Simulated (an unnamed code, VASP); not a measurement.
## Two plane-wave programs on HgTe

```
Hg Te
1.0
     4.65544    0.00000    0.00000
    -2.32772    4.03173    0.00000
     0.00000    0.00000   10.42319
Hg Te
3 3
Cartesian
  0.7359 1.2746 0.0000
  -1.5918 2.7571 6.9488
  3.1837 0.0000 3.4744
  1.1303 1.9577 5.2116
  -1.1974 2.0740 1.7372
  2.3949 0.0000 8.6860
```

Alike in both runs: task relaxation of cell and atoms; functional PBEsol; k mesh 6 × 6 × 4; occupations gaussian, width 0.02 eV; no spin polarisation.

|  | VASP | unnamed code |
| --- | --- | --- |
| version | VASP 6.6.1 | unnamed code |
| potentials or method | VASP PAW PBE potentials, release 64 (Hg, Te), cutoff 600 eV | scalar-relativistic, plane waves, PAW |
| valence electrons in the cell | 54 | 108 |

|  | VASP | unnamed code | unnamed code less VASP |
| --- | --- | --- | --- |
| gap on the k mesh at the Fermi level, each at its own relaxed structure (eV) | 0.29 | 0.35 | +0.059 |
| relaxed volume (Å³/atom) | 29.93 | 29.85 | -0.074 |
| relaxed cell length with the largest relative difference (Å) | 4.517 | 4.513 | -0.0046 |

VASP's potentials were made for PBE, not for PBEsol. VASP's potentials hold 54 valence electrons a cell and the unnamed code's 108, so a difference there can come from the potentials and not from the codes.

Neither program's run includes spin-orbit coupling.

Time and hardware:

|  | VASP | unnamed code |
| --- | --- | --- |
| wall time | not given | 92 s |
| run on | 1 core | 1 thread |
| processor | Intel Xeon Platinum 8488C (Sapphire Rapids) | Intel Xeon 6975P-C (Granite Rapids) |
| launch command | `mpirun -np 1 vasp_std > vasp.out` | `dft run input.yaml --threads 1 --pin off --max-ram 2560MiB --backend cpu --events-out ev --progress --plain --runs-dir out` |

Each run was timed once on a host shared with other jobs, which can slow it. The unnamed code's time covers its whole relaxation, of 8 steps. The unnamed code was a development build. These times show the scale of the cost.
